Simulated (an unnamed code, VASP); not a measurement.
Ag in VASP and in the unnamed code

INCAR

```
ALGO     = Normal         # electronic algorithm
EDIFF    = 1E-7           # SCF threshold, eV
EDIFFG   = -0.01          # ionic threshold
ENCUT    = 500            # plane-wave cutoff, eV
GGA      = RP             # functional
GGA_COMPAT= F            
IBRION   = 2              # ionic algorithm
ISIF     = 3              # what is computed and relaxed
ISMEAR   = -1             # smearing method
LASPH    = T              # aspherical terms in the spheres
LCHARG   = F              # write CHGCAR
LREAL    = F              # projectors in reciprocal space
LWAVE    = F              # write WAVECAR
NELM     = 120            # most SCF steps
NELMIN   = 4            
NSW      = 80             # ionic steps
PREC     = Accurate       # precision mode
SIGMA    = 0.1            # smearing width, eV
```

KPOINTS

```
k-points
0
Gamma
  12 12 12
```

The input POSCAR:

```
Ag
1.0
    2.6410353091      0.0000000000      0.0000000000
    0.0000000000      2.6410353091      0.0000000000
    0.0000000000      0.0000000000      2.6410353091
Ag
1
Direct
    0.0000000000      0.0000000000      0.0000000000
```

Input for the unnamed code:

```yaml
crystal:
  lattice:
    - [2.6410353091, 0.0, 0.0]
    - [0.0, 2.6410353091, 0.0]
    - [0.0, 0.0, 2.6410353091]
  atoms:
    - { symbol: Ag, position: [0.0, 0.0, 0.0] }
hamiltonian:
  xc: rpbe
  pseudopotentials:
    kind: paw
    paw:
      Ag: "pseudopotentials/Ag.paw"
basis:
  ecutwfc: 420
  fft_grid_basis: typed
kpoints:
  mp_grid: { grid: [12, 12, 12], shift: [0, 0, 0] }
magnetization:
  spin_polarized: false
scf:
  occupations: { method: fermi_dirac, width: 0.1 }
relax:
  max_steps: 60
  f_tol: 0.01
  cell: {}
output:
  write_density: true
  write_potential: true
  elf: true
  volumetric_format: npy
```

Alike in both runs: task relaxation of cell and atoms; functional RPBE; k mesh 12 × 12 × 12; occupations fermi-dirac, width 0.1 eV; no spin polarisation.

|  | VASP | unnamed code |
| --- | --- | --- |
| version | VASP 6.6.1 | unnamed code |
| potentials or method | VASP PAW PBE potentials, release 64 (Ag), cutoff 500 eV | plane waves (420 eV) with PAW, scalar-relativistic |
| valence electrons in the cell | 11 | 19 |

```csv
,VASP,unnamed code,unnamed code less VASP
relaxed volume (Å³/atom),21.96,21.96,-0.002
relaxed cell length with the largest relative difference (Å),2.800,2.800,-0.0001
```

VASP's potentials were made for PBE, not for RPBE. VASP's potentials hold 11 valence electrons a cell and the unnamed code's 19, so a difference there can come from the potentials and not from the codes.

Noted on VASP's run: the volume moved by over 15 %.

How long it took:

- unnamed code: 4.1 s of wall time on 2 threads of an Arm Neoverse V1.

Each time is that of a single run on a host shared with other jobs, which can slow it. The unnamed code's time covers its whole relaxation, of 5 steps. The unnamed code was a development build.
